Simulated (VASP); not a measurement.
# PtSe2 (P-3m1) in VASP: single point with PBE

Aim: the single point of PtSe2 with PBE.

Program: VASP 6.6.1. These are calculated values, not measurements. Logs are shortened: lines on timing, memory, paths and dates and some standing lists are left out, and cuts for length are marked.

### 1 The cell of the first run

Symmetry: P-3m1, No. 164, trigonal system. The conventional cell has a = 3.724 Å, b = 3.724 Å, c = 5.062 Å, α = 90.00°, β = 90.00°, γ = 120.00°. Pt (site symmetry -3m) has 6 Se at 2.49 Å within 3.3 Å. Se (site symmetry 3m) has 3 Pt at 2.49 Å and 6 Se at 3.32 Å within 3.4 Å.

### 2 Single point, PBE

Input file INCAR:

```
  ALGO = Normal
  EDIFF = 1E-6
  ENCUT = 500
  GGA = PE
  GGA_COMPAT = False
  ISIF = 2
  ISMEAR = -1
  LASPH = True
  LCHARG = False
  LREAL = False
  LWAVE = False
  NBANDS = 18
  NELM = 120
  PREC = Accurate
  SIGMA = 0.0816
```

Input file KPOINTS:

```
k-points
0
Gamma
  8 8 5
```

Input file POSCAR:

```
PtSe2
1.0
    3.7240000000      0.0000000000      0.0000000000
   -1.8620000000      3.2250786037      0.0000000000
    0.0000000000      0.0000000000      5.0620000000
Pt Se
1 2
Direct
    0.0000000000      0.0000000000      0.0000000000
    0.3333333330      0.6666666670      0.2500000000
    0.6666666670      0.3333333330      0.7500000000
```

Potentials or basis: VASP PAW PBE potentials, release 64 (Pt, Se).

Command:

```bash
cat potpaw_PBE.64/Pt/POTCAR potpaw_PBE.64/Se/POTCAR > POTCAR
mpirun -np 1 vasp_std > vasp.out
```

OUTCAR:

```text
EDIFF = 1E-6
   ENCUT = 500
   GGA = PE
   ISIF = 2
   ISMEAR = -1
   LASPH = True
   LREAL = False
   NELM = 120
   PREC = Accurate

 ion  position               nearest neighbor table
   1  0.000  0.000  0.000-   2 2.49   3 2.49   3 2.49   2 2.49   3 2.49   2 2.49
   2  0.333  0.667  0.250-   1 2.49   1 2.49   1 2.49
   3  0.667  0.333  0.750-   1 2.49   1 2.49   1 2.49

  LATTYP: Found a hexagonal cell.
 ALAT       =     3.7240000000
 C/A-ratio  =     1.3592910849

  Lattice vectors:

 A1 = (   3.7240000000,   0.0000000000,   0.0000000000)
 A2 = (  -1.8620000000,   3.2250786037,   0.0000000000)
 A3 = (   0.0000000000,   0.0000000000,   5.0620000000)

Analysis of symmetry for initial positions (statically):
=====================================================================
 Subroutine PRICEL returns:
 Original cell was already a primitive cell.

 Routine SETGRP: Setting up the symmetry group for a
 hexagonal supercell.

 Subroutine GETGRP returns: Found 12 space group operations
 (whereof 12 operations were pure point group operations)
 out of a pool of 24 trial point group operations.

The static configuration has the point symmetry D_3d.

Analysis of symmetry for dynamics (positions and initial velocities):
=====================================================================
 Subroutine PRICEL returns:
 Original cell was already a primitive cell.

 Routine SETGRP: Setting up the symmetry group for a
 hexagonal supercell.

 Subroutine GETGRP returns: Found 12 space group operations
 (whereof 12 operations were pure point group operations)
 out of a pool of 24 trial point group operations.

The dynamic configuration has the point symmetry D_3d.

 Subroutine INISYM returns: Found 12 space group operations
 (whereof 12 operations are pure point group operations),
 and found     1 'primitive' translations

----------------------------------------------------------------------------------------

                                     Primitive cell

  volume of cell :      60.7956

  direct lattice vectors                    reciprocal lattice vectors
     3.724000000  0.000000000  0.000000000     0.268528464  0.155034981  0.000000000
    -1.862000000  3.225078604  0.000000000     0.000000000  0.310069962  0.000000000
     0.000000000  0.000000000  5.062000000     0.000000000  0.000000000  0.197550375

  length of vectors
     3.724000000  3.724000000  5.062000000     0.310069962  0.310069962  0.197550375

  position of ions in fractional coordinates (direct lattice)
     0.000000000  0.000000000  0.000000000
     0.333333333  0.666666667  0.250000000
     0.666666667  0.333333333  0.750000000

  ion indices of the primitive-cell ions
   primitive index   ion index
                 1           1
                 2           2
                 3           3

----------------------------------------------------------------------------------------

 KPOINTS: k-points

Automatic generation of k-mesh.
 Grid dimensions read from file:
 generate k-points for:    8    8    5

 Generating k-lattice:

  Cartesian coordinates                     Fractional coordinates (reciprocal lattice)
     0.033566058  0.019379373  0.000000000     0.125000000  0.000000000  0.000000000
     0.000000000  0.038758745  0.000000000     0.000000000  0.125000000  0.000000000
     0.000000000  0.000000000  0.039510075     0.000000000  0.000000000  0.200000000

  Length of vectors
     0.038758745  0.038758745  0.039510075

  Shift w.r.t. Gamma in fractional coordinates (k-lattice)
     0.000000000  0.000000000  0.000000000

 Subroutine IBZKPT returns following result:
 ===========================================

 Found     40 irreducible k-points:

 Following reciprocal coordinates:
            Coordinates               Weight
  0.000000  0.000000  0.000000      1.000000
  0.125000 -0.000000  0.000000      6.000000
  0.250000 -0.000000  0.000000      6.000000
  0.375000  0.000000  0.000000      6.000000
  0.500000 -0.000000  0.000000      3.000000
  0.125000  0.125000  0.000000      6.000000
[... 16 lines left out ...]
 -0.125000  0.500000  0.200000     12.000000
  0.250000  0.250000  0.200000     12.000000
 [... further k-points ...]
   k-points           NKPTS =     40   k-points in BZ     NKDIM =     40   number of bands    NBANDS=     18
   number of dos      NEDOS =    301   number of ions     NIONS =      3
   total plane-waves  NPLWV =  31360
   dimension x,y,z NGX =    28 NGY =   28 NGZ =   40
   dimension x,y,z NGXF=    56 NGYF=   56 NGZF=   80
   ions per type =               1   2
   NGX,Y,Z   is equivalent  to a cutoff of  12.50, 12.50, 13.14 a.u.
   NGXF,Y,Z  is equivalent  to a cutoff of  25.00, 25.00, 26.27 a.u.
 SYSTEM =  unknown system
   PREC   = accura    normal or accurate (medium, high low for compatibility)
   ISTART =      0    job   : 0-new  1-cont  2-samecut
   ICHARG =      2    charge: 1-file 2-atom 10-const
   ISPIN  =      1    spin polarized calculation?
   LNONCOLLINEAR =      F non collinear calculations
   LSORBIT =      F    spin-orbit coupling
   LASPH  =      T    aspherical Exc in radial PAW
   ENCUT  =  500.0 eV  36.75 Ry    6.06 a.u.   6.79  6.79  9.23*2*pi/ulx,y,z
   NELM   =    120;   NELMIN=  2; NELMDL= -5     # of ELM steps
   EDIFF  = 0.1E-05   stopping-criterion for ELM
   LREAL  =      F    real-space projection
   EDIFFG = 0.1E-04   stopping-criterion for IOM
   NSW    =      0    number of steps for IOM
   IBRION =     -1    ionic relax: 0-MD 1-quasi-New 2-CG
   NFREE  =      0    steps in history (QN), initial steepest desc. (CG)
   ISIF   =      2    stress and relaxation
   ISYM   =      2    0-nonsym 1-usesym 2-fastsym
   POTIM  = 0.5000    time-step for ionic-motion
   TEBEG  =    0.0;   TEEND  =   0.0 temperature during run
   PSTRESS=    0.0 pullay stress
   NELECT =      22.0000    total number of electrons
   NUPDOWN=      -1.0000    fix difference up-down
   EMIN   =  10.00;   EMAX   =-10.00  energy-range for DOS
   EFERMI =   0.00;   METHOD = LEGACY
   ISMEAR =    -1;   SIGMA  =   0.08  broadening in eV -4-tet -1-fermi 0-gaus
   EFERMI_NEDOS =   21; number of points for ismear=-14 and -15
   IALGO  =     38    algorithm
   IMIX   =      4    mixing-type and parameters
     AMIX     =   0.40;   BMIX     =  1.00
     AMIX_MAG =   1.60;   BMIX_MAG =  1.00
  volume/ion in A,a.u.               =      20.27       136.76
  Fermi-wavevector in a.u.,A,eV,Ry     =   1.166608  2.204570 18.517184  1.360975
  Thomas-Fermi vector in A             =   2.303119
   LORBIT       =      0    0 simple, 1 ext, 2 COOP (PROOUT), +10 PAW based schemes
   GGA     = PE    functional components
   LHFCALC =     F    Hartree Fock is set to
   AEXX    =    0.0000 exact exchange contribution
   IVDW    =     0    specifies the selected vdW correction
   LEPSILON=     F    determine dielectric tensor
   LRPA    =     F    only Hartree local field effects (RPA)
 non-spin polarized calculation
  energy-cutoff  :      500.00
  volume of cell :       60.80
 maximum number of plane-waves:      1556
 NGX is ok and might be reduce to    28

 number of electron      21.9999999 magnetization

 Free energy of the ion-electron system (eV)
  ---------------------------------------------------
  ext. energy  EPLUGINS =         0.00000000
  ---------------------------------------------------
  free energy    TOTEN  =       -14.19257833 eV

  energy without entropy =      -14.17855283  energy(sigma->0) =      -14.18556558

 E-fermi :   6.5496     XC(G=0): -10.6334

 val. band max:        6.4308452037   @ k =   0.1250  -0.0000   0.0000
 cond. band min:       6.5795648372   @ k =   0.0000   0.1250   0.2000
 fundamental gap:      0.1487196335
 Fermi energy:         6.5495814358

 k-point     1 :       0.0000    0.0000    0.0000
  band No.  band energies     occupation
      1      -9.1813      2.00000
      2      -6.3573      2.00000
      3      -0.6656      2.00000
      4       0.0420      2.00000
      5       0.0420      2.00000
      6       2.5037      2.00000
[... 10 lines left out ...]
     17      13.8143      0.00000
     18      18.3477      0.00000

 k-point     2 :       0.1250   -0.0000    0.0000
  band No.  band energies     occupation
      1      -9.0066      2.00000
      2      -6.4355      2.00000
      3      -0.4597      2.00000
      4       0.1541      2.00000
      5       0.1684      2.00000
      6       2.2530      2.00000
[... 10 lines left out ...]
     17      14.3647      0.00000
     18      16.3153      0.00000

 k-point     3 :       0.2500   -0.0000    0.0000
  band No.  band energies     occupation
      1      -8.5245      2.00000
      2      -6.6355      2.00000
      3       0.0379      2.00000
      4       0.4257      2.00000
      5       0.5472      2.00000
      6       1.3096      2.00000
[... 10 lines left out ...]
     17      14.8070      0.00000
     18      14.8764      0.00000

 k-point     4 :       0.3750    0.0000    0.0000
  band No.  band energies     occupation
      1      -7.8765      2.00000
      2      -6.9069      2.00000
      3      -0.3168      2.00000
      4       0.6532      2.00000
      5       0.9097      2.00000
      6       1.4848      2.00000
[... 10 lines left out ...]
     17      14.1809      0.00000
     18      16.0453      0.00000

 k-point     5 :       0.5000   -0.0000    0.0000
  band No.  band energies     occupation
      1      -7.3349      2.00000
      2      -7.2524      2.00000
      3      -0.8133      2.00000
      4       0.7126      2.00000
      5       1.2001      2.00000
      6       2.2849      2.00000
[... 10 lines left out ...]
     17      13.8708      0.00000
     18      17.7883      0.00000

 k-point     6 :       0.1250    0.1250    0.0000
  band No.  band energies     occupation
      1      -8.6778      2.00000
      2      -6.5719      2.00000
      3      -0.0859      2.00000
      4       0.3594      2.00000
      5       0.3891      2.00000
      6       1.8092      2.00000
[... 10 lines left out ...]
     17      14.8704      0.00000
     18      15.3348      0.00000

 k-point     7 :       0.2500    0.1250    0.0000
  band No.  band energies     occupation
      1      -8.1106      2.00000
      2      -6.7886      2.00000
      3       0.2377      2.00000
      4       0.4201      2.00000
      5       0.8743      2.00000
      6       1.0445      2.00000
[... 10 lines left out ...]
     17      14.4228      0.00000
     18      15.5647      0.00000

 k-point     8 :       0.3750    0.1250    0.0000
  band No.  band energies     occupation
      1      -7.5086      2.00000
      2      -7.0633      2.00000
      3      -0.5737      2.00000
      4       0.5556      2.00000
      5       1.2064      2.00000
      6       1.6747      2.00000
[... 10 lines left out ...]
     17      15.3677      0.00000
     18      16.2442      0.00000
[... 229 lines left out ...]
     17      14.2930      0.00000
     18      15.5146      0.00000

 k-point    20 :       0.2500    0.1250    0.2000
  band No.  band energies     occupation
      1      -7.9773      2.00000
      2      -6.9621      2.00000
      3       0.1198      2.00000
      4       0.3941      2.00000
      5       0.7450      2.00000
      6       1.5486      2.00000
[... 10 lines left out ...]
     17      15.0183      0.00000
     18      15.2100      0.00000

 k-point    21 :      -0.1250    0.3750    0.2000
  band No.  band energies     occupation
      1      -8.0300      2.00000
      2      -6.8678      2.00000
      3      -0.2139      2.00000
      4       0.2771      2.00000
      5       0.7525      2.00000
      6       1.4712      2.00000
[... 10 lines left out ...]
     17      14.5979      0.00000
     18      16.1612      0.00000

 k-point    22 :       0.3750    0.1250    0.2000
  band No.  band energies     occupation
      1      -7.3740      2.00000
      2      -7.1881      2.00000
      3      -0.5890      2.00000
      4       0.5089      2.00000
      5       1.3456      2.00000
      6       1.3656      2.00000
[... 10 lines left out ...]
     17      15.5796      0.00000
     18      16.0891      0.00000

 k-point    23 :      -0.1250    0.5000    0.2000
  band No.  band energies     occupation
      1      -7.5345      2.00000
      2      -6.9919      2.00000
      3      -0.7448      2.00000
      4       0.3531      2.00000
      5       0.9172      2.00000
      6       2.0434      2.00000
[... 10 lines left out ...]
     17      15.7955      0.00000
     18      16.4455      0.00000

 k-point    24 :       0.2500    0.2500    0.2000
  band No.  band energies     occupation
      1      -7.5254      2.00000
      2      -7.0164      2.00000
      3      -0.2171      2.00000
      4       0.2591      2.00000
      5       0.7427      2.00000
      6       1.5369      2.00000
[... 10 lines left out ...]
     17      14.9984      0.00000
     18      15.5594      0.00000

 [... further k-points ...]
[... 5 lines left out ...]
  --------------------------------------------------------------------------------------
  -------------------------------------------------------------------------------------
  Total        3.0182874      3.0182874      2.2817715      0.0000000      0.0000000      0.0000000
  in kB       79.5424679     79.5424679     60.1326876      0.0000000      0.0000000      0.0000000
  external PRESSURE =      73.0725411 kB  Pullay stress =       0.0000000 kB

 VOLUME and BASIS-vectors are now :
 -----------------------------------------------------------------------------
  energy-cutoff  :      500.00
  volume of cell :       60.80
      direct lattice vectors                 reciprocal lattice vectors
     3.724000000  0.000000000  0.000000000     0.268528464  0.155034981  0.000000000
    -1.862000000  3.225078604  0.000000000     0.000000000  0.310069962  0.000000000
     0.000000000  0.000000000  5.062000000     0.000000000  0.000000000  0.197550375

 POSITION                                       TOTAL-FORCE (eV/Angst)
 -----------------------------------------------------------------------------------
      0.00000      0.00000      0.00000        -0.000000      0.000000     -0.000000
     -0.00000      2.15005      1.26550         0.000000      0.000000      0.599352
      1.86200      1.07503      3.79650        -0.000000     -0.000000     -0.599352
 -----------------------------------------------------------------------------------
    total drift:                               -0.000000     -0.000000     -0.000000

  FREE ENERGIE OF THE ION-ELECTRON SYSTEM (eV)
  ---------------------------------------------------
  free  energy   TOTEN  =       -14.1925783281 eV

  energy  without entropy=      -14.1785528342  energy(sigma->0) =      -14.18556558
```

Wall time 35 s (1 thread of Intel Xeon 8481C, shared host); peak memory 0.2 GiB.

What came out:

```yaml
Free_energy: -14.1926 eV
Pressure: 7.3 GPa
Largest_force: 0.599 eV/Å
Band_gap_on_the_k_mesh: zero (bands 11 and 12 overlap by 0.28 eV)
```

Forces on the atoms (eV/Å):
```
Pt   0.000  0.000  0.000
Se   0.000  0.000  0.599
Se   0.000  0.000 -0.599
```

Stress tensor (GPa, compression positive):
```
7.95 0.00 0.00
0.00 7.95 0.00
0.00 0.00 6.01
```

Caveat: the cell stands under pressure; spin-orbit coupling is left out, which moves the levels of the heavy elements.

The gap in the log of VASP goes by the Fermi energy; the results here count the filled bands.